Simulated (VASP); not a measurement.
# Ni (P-3m1) in VASP: single point with PBE

Aim: the single point of Ni with PBE.

Everything below comes from runs of VASP 6.6.1. Logs are shortened: lines on timing, memory, paths and dates and some standing lists are left out, and cuts for length are marked.

**1. The cell of the first run**

Symmetry: P-3m1, No. 164, trigonal system. The conventional cell has a = 2.550 Å, b = 2.550 Å, c = 4.224 Å, α = 90.00°, β = 90.00°, γ = 120.00°. Ni (site symmetry 3m) has 12 Ni at 2.52 to 2.63 Å within 3.3 Å.

**2. Single point, PBE, collinear spin, ferromagnetic start (atoms taken out)**

INCAR reads:

```
PREC = Accurate ; ENCUT = 520
EDIFF = 1E-6 ; ISMEAR = 0
SIGMA = 0.1 ; LREAL = False
LASPH = True ; NELM = 150
ALGO = Normal ; ISIF = 2
LWAVE = False ; LCHARG = True
ISPIN = 2 ; MAGMOM = 0.17 0.17
LORBIT = 11 ; LMAXMIX = 4
GGA = PE ; LELF = True
LVHAR = True ; NBANDS = 21
```

KPOINTS reads:

```
regular mesh
0
Gamma
  12 12 4
```

POSCAR reads:

```
Ni
1.0
    2.5501180219      0.0000000000      0.0000000000
   -1.2750590110      2.2084669896      0.0000000000
    0.0000000000      0.0000000000      4.2243139084
Ni
2
Direct
    0.3333333333      0.6666666667      0.2586321155
    0.6666666667      0.3333333333      0.7413678845
```

Potentials or basis: VASP PAW PBE potentials, release 64 (Ni).

The run is started by

```console
> cat potpaw_PBE.64/Ni/POTCAR > POTCAR
> mpirun -np 1 vasp_std > vasp.out
```

OUTCAR:

```text
PREC = Accurate
   ENCUT = 520
   EDIFF = 1E-6
   ISMEAR = 0
   LREAL = False
   LASPH = True
   NELM = 150
   ISIF = 2
   ISPIN = 2
   LORBIT = 11
   GGA = PE

 ion  position               nearest neighbor table
   1  0.333  0.667  0.259-   2 2.52   2 2.52   2 2.52   2 2.63   2 2.63   2 2.63
   2  0.667  0.333  0.741-   1 2.52   1 2.52   1 2.52   1 2.63   1 2.63   1 2.63

  LATTYP: Found a hexagonal cell.
 ALAT       =     2.5501180219
 C/A-ratio  =     1.6565170208

  Lattice vectors:

 A1 = (   2.5501180219,   0.0000000000,   0.0000000000)
 A2 = (  -1.2750590110,   2.2084669896,   0.0000000000)
 A3 = (   0.0000000000,   0.0000000000,   4.2243139084)

Analysis of symmetry for initial positions (statically):
=====================================================================
 Subroutine PRICEL returns:
 Original cell was already a primitive cell.

 Routine SETGRP: Setting up the symmetry group for a
 hexagonal supercell.

 Subroutine GETGRP returns: Found 12 space group operations
 (whereof 12 operations were pure point group operations)
 out of a pool of 24 trial point group operations.

The static configuration has the point symmetry D_3d.

Analysis of symmetry for dynamics (positions and initial velocities):
=====================================================================
 Subroutine PRICEL returns:
 Original cell was already a primitive cell.

 Routine SETGRP: Setting up the symmetry group for a
 hexagonal supercell.

 Subroutine GETGRP returns: Found 12 space group operations
 (whereof 12 operations were pure point group operations)
 out of a pool of 24 trial point group operations.

The dynamic configuration has the point symmetry D_3d.

Analysis of structural, dynamic, and magnetic symmetry:
=====================================================================
 Subroutine PRICEL returns:
 Original cell was already a primitive cell.

 Routine SETGRP: Setting up the symmetry group for a
 hexagonal supercell.

 Subroutine GETGRP returns: Found 12 space group operations
 (whereof 12 operations were pure point group operations)
 out of a pool of 24 trial point group operations.

The overall configuration has the point symmetry D_3d.

 Subroutine INISYM returns: Found 12 space group operations
 (whereof 12 operations are pure point group operations),
 and found     1 'primitive' translations

----------------------------------------------------------------------------------------

                                     Primitive cell

  volume of cell :      23.7907

  direct lattice vectors                    reciprocal lattice vectors
     2.550118022  0.000000000  0.000000000     0.392138713  0.226401392  0.000000000
    -1.275059011  2.208466990  0.000000000     0.000000000  0.452802783  0.000000000
     0.000000000  0.000000000  4.224313908     0.000000000  0.000000000  0.236724832

  length of vectors
     2.550118022  2.550118022  4.224313908     0.452802783  0.452802783  0.236724832

  position of ions in fractional coordinates (direct lattice)
     0.333333333  0.666666667  0.258632115
     0.666666667  0.333333333  0.741367885

  ion indices of the primitive-cell ions
   primitive index   ion index
                 1           1
                 2           2

----------------------------------------------------------------------------------------

 KPOINTS: regular mesh

Automatic generation of k-mesh.
 Grid dimensions read from file:
 generate k-points for:   12   12    4

 Generating k-lattice:

  Cartesian coordinates                     Fractional coordinates (reciprocal lattice)
     0.032678226  0.018866783  0.000000000     0.083333333  0.000000000  0.000000000
     0.000000000  0.037733565  0.000000000     0.000000000  0.083333333  0.000000000
     0.000000000  0.000000000  0.059181208     0.000000000  0.000000000  0.250000000

  Length of vectors
     0.037733565  0.037733565  0.059181208

  Shift w.r.t. Gamma in fractional coordinates (k-lattice)
     0.000000000  0.000000000  0.000000000

 Subroutine IBZKPT returns following result:
 ===========================================

 Found     69 irreducible k-points:

 Following reciprocal coordinates:
            Coordinates               Weight
  0.000000  0.000000  0.000000      1.000000
  0.083333 -0.000000  0.000000      6.000000
  0.166667 -0.000000  0.000000      6.000000
  0.250000 -0.000000  0.000000      6.000000
  0.333333  0.000000  0.000000      6.000000
  0.416667  0.000000  0.000000      6.000000
[... 16 lines left out ...]
  0.166667 -0.000000  0.250000      6.000000
  0.000000  0.166667  0.250000      6.000000
 [... further k-points ...]
   k-points           NKPTS =     69   k-points in BZ     NKDIM =     69   number of bands    NBANDS=     21
   number of dos      NEDOS =    301   number of ions     NIONS =      2
   total plane-waves  NPLWV =  12800
   dimension x,y,z NGX =    20 NGY =   20 NGZ =   32
   dimension x,y,z NGXF=    40 NGYF=   40 NGZF=   64
   ions per type =               2
   NGX,Y,Z   is equivalent  to a cutoff of  13.04, 13.04, 12.59 a.u.
   NGXF,Y,Z  is equivalent  to a cutoff of  26.08, 26.08, 25.19 a.u.
 SYSTEM =  unknown system
   PREC   = accura    normal or accurate (medium, high low for compatibility)
   ISTART =      0    job   : 0-new  1-cont  2-samecut
   ICHARG =      2    charge: 1-file 2-atom 10-const
   ISPIN  =      2    spin polarized calculation?
   LNONCOLLINEAR =      F non collinear calculations
   LSORBIT =      F    spin-orbit coupling
   LASPH  =      T    aspherical Exc in radial PAW
   ENCUT  =  520.0 eV  38.22 Ry    6.18 a.u.   4.74  4.74  7.85*2*pi/ulx,y,z
   NELM   =    150;   NELMIN=  2; NELMDL= -5     # of ELM steps
   EDIFF  = 0.1E-05   stopping-criterion for ELM
   LREAL  =      F    real-space projection
   EDIFFG = 0.1E-04   stopping-criterion for IOM
   NSW    =      0    number of steps for IOM
   IBRION =     -1    ionic relax: 0-MD 1-quasi-New 2-CG
   NFREE  =      0    steps in history (QN), initial steepest desc. (CG)
   ISIF   =      2    stress and relaxation
   ISYM   =      2    0-nonsym 1-usesym 2-fastsym
   POTIM  = 0.5000    time-step for ionic-motion
   TEBEG  =    0.0;   TEEND  =   0.0 temperature during run
   PSTRESS=    0.0 pullay stress
   NELECT =      20.0000    total number of electrons
   NUPDOWN=      -1.0000    fix difference up-down
   EMIN   =  10.00;   EMAX   =-10.00  energy-range for DOS
   EFERMI =   0.00;   METHOD = LEGACY
   ISMEAR =     0;   SIGMA  =   0.10  broadening in eV -4-tet -1-fermi 0-gaus
   EFERMI_NEDOS =   21; number of points for ismear=-14 and -15
   IALGO  =     38    algorithm
   IMIX   =      4    mixing-type and parameters
     AMIX     =   0.40;   BMIX     =  1.00
     AMIX_MAG =   1.60;   BMIX_MAG =  1.00
  volume/ion in A,a.u.               =      11.90        80.27
  Fermi-wavevector in a.u.,A,eV,Ry     =   1.545073  2.919765 32.480521  2.387251
  Thomas-Fermi vector in A             =   2.650504
   LORBIT       =     11    0 simple, 1 ext, 2 COOP (PROOUT), +10 PAW based schemes
   GGA     = PE    functional components
   LHFCALC =     F    Hartree Fock is set to
   AEXX    =    0.0000 exact exchange contribution
   IVDW    =     0    specifies the selected vdW correction
   LEPSILON=     F    determine dielectric tensor
   LRPA    =     F    only Hartree local field effects (RPA)
 spin polarized calculation
 Gauss-broadening in eV      SIGMA  =   0.10
  energy-cutoff  :      520.00
  volume of cell :       23.79
 maximum number of plane-waves:       660
 NGX is ok and might be reduce to    20
   NGX =  9   NGY =  9   NGZ = 15

 number of electron      20.0000021 magnetization       1.4227311

 Free energy of the ion-electron system (eV)
  ---------------------------------------------------
  ext. energy  EPLUGINS =         0.00000000
  ---------------------------------------------------
  free energy    TOTEN  =       -10.80330417 eV

  energy without entropy =      -10.78241453  energy(sigma->0) =      -10.79285935

 E-fermi :   8.2116     XC(G=0): -12.7350

 val. band max:        8.2102571075   @ k =   0.0000   0.0000   0.0000
 cond. band min:       8.2149390056   @ k =   0.1667   0.0833   0.2500
 fundamental gap:      0.0046818980
 Fermi energy:         8.2115951991

 spin component 1

 k-point     1 :       0.0000    0.0000    0.0000
  band No.  band energies     occupation
      1      -0.2427      1.00000
      2       3.7479      1.00000
      3       5.8715      1.00000
      4       5.9950      1.00000
      5       5.9950      1.00000
      6       6.1958      1.00000
[... 13 lines left out ...]
     20      32.8819      0.00000
     21      36.7451      0.00000
[... 529 lines left out ...]
 k-point    24 :       0.0000    0.1667    0.2500
  band No.  band energies     occupation
      1       1.1721      1.00000
      2       3.9812      1.00000
      3       5.3540      1.00000
      4       5.6660      1.00000
      5       5.8693      1.00000
      6       6.1600      1.00000
[... 13 lines left out ...]
     20      32.6031      0.00000
     21      36.3641      0.00000

 [... further k-points ...]

 spin component 2

 k-point     1 :       0.0000    0.0000    0.0000
  band No.  band energies     occupation
      1      -0.2721      1.00000
      2       4.2019      1.00000
      3       6.6600      1.00000
      4       6.7510      1.00000
      5       6.7510      1.00000
      6       6.9862      1.00000
[... 13 lines left out ...]
     20      32.9748      0.00000
     21      36.8191      0.00000
[... 529 lines left out ...]
 k-point    24 :       0.0000    0.1667    0.2500
  band No.  band energies     occupation
      1       1.1499      1.00000
      2       4.2513      1.00000
      3       5.9201      1.00000
      4       6.3891      1.00000
      5       6.6135      1.00000
      6       6.8843      1.00000
[... 13 lines left out ...]
     20      32.6984      0.00000
     21      36.4153      0.00000

 [... further k-points ...]

------------------------ aborting loop because EDIFF is reached ----------------------------------------

  FORCE on cell =-STRESS in cart. coord.  units (eV):
  Direction    XX          YY          ZZ          XY          YZ          ZX
  --------------------------------------------------------------------------------------
  -------------------------------------------------------------------------------------
  Total       -1.8282018     -1.8282018     -2.0468618      0.0000000      0.0000000      0.0000000
  in kB     -123.1196432   -123.1196432   -137.8452248      0.0000000      0.0000000      0.0000000
  external PRESSURE =    -128.0281704 kB  Pullay stress =       0.0000000 kB

 VOLUME and BASIS-vectors are now :
 -----------------------------------------------------------------------------
  energy-cutoff  :      520.00
  volume of cell :       23.79
      direct lattice vectors                 reciprocal lattice vectors
     2.550118022  0.000000000  0.000000000     0.392138713  0.226401392  0.000000000
    -1.275059011  2.208466990  0.000000000     0.000000000  0.452802783  0.000000000
     0.000000000  0.000000000  4.224313908     0.000000000  0.000000000  0.236724832

 POSITION                                       TOTAL-FORCE (eV/Angst)
 -----------------------------------------------------------------------------------
     -0.00000      1.47231      1.09254        -0.000000      0.000000     -0.402385
      1.27506      0.73616      3.13177         0.000000      0.000000      0.402385
 -----------------------------------------------------------------------------------
    total drift:                                0.000000     -0.000000      0.000000

  FREE ENERGIE OF THE ION-ELECTRON SYSTEM (eV)
  ---------------------------------------------------
  free  energy   TOTEN  =       -10.8033041671 eV

  energy  without entropy=      -10.7824145256  energy(sigma->0) =      -10.79285935

 total charge

# of ion       s       p       d       tot
------------------------------------------
    1        0.464   0.427   8.279   9.169
    2        0.464   0.427   8.279   9.169
--------------------------------------------------
tot          0.928   0.854  16.557  18.339

 magnetization (x)

# of ion       s       p       d       tot
------------------------------------------
    1       -0.003  -0.023   0.756   0.730
    2       -0.003  -0.023   0.756   0.730
--------------------------------------------------
tot         -0.006  -0.045   1.511   1.460
```

It took 95 s on 1 thread of Intel Xeon 8259CL, shared host; peak memory 0.18 GiB.

What came out:

```yaml
Free_energy: -10.8033 eV
Pressure: -12.8 GPa
Largest_force: 0.402 eV/Å
Net_moment: 1.42 μB per cell
Site_moments: Ni +0.73 μB
Valence_electrons_inside_the_program's_atomic_spheres: Ni 9.17
```

Forces in eV/Å, atoms in the order of the input:
```
Ni   0.000  0.000 -0.402
Ni   0.000  0.000  0.402
```

Stress tensor (GPa, compression positive):
```
-12.31   0.00   0.00
  0.00 -12.31   0.00
  0.00   0.00 -13.78
```

Caveat: the k points lie up to 0.37 Å⁻¹ apart; the cell differs from its parent crystal (atoms taken out).
